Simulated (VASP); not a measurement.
SiGe, 24 atoms in the cell. The typed cell holds 24 atoms: a = 7.930 Å, b = 7.930 Å, c = 9.685 Å, α = 90.01°, β = 90.00°, γ = 119.97°. 

```yaml
Program: VASP 6.6.1
Task: single point
Functional: PBE
Potentials_or_basis: VASP PAW PBE potentials, release 64 (Si, Ge_d)
Cutoff: 520 eV
k_mesh: 3 × 3 × 2
Occupations: gaussian, width 0.1 eV
Spin: no spin polarisation
Dipole_correction: no
Further_INCAR_settings: LREAL = Auto; ALGO = Normal; EDIFF = 1e-06; NBANDS = 126; ISYM = 0
```

Potentials or basis: VASP PAW PBE potentials, release 64 (Si, Ge_d).

Run with:

```console
$ cat potpaw_PBE.64/Si/POTCAR potpaw_PBE.64/Ge_d/POTCAR > POTCAR
$ mpirun -np 1 vasp_std > vasp.out
```

Hardware: 1 thread of Intel(R) Xeon(R) Platinum 8488C (Sapphire Rapids), on a shared host.

Q: Estimate the wall time of this run.

A: It took 13 min on 1 thread of Intel(R) Xeon(R) Platinum 8488C (Sapphire Rapids), on a shared host, peak memory 0.79 GiB. Counts: scf iterations 16, k points 10.
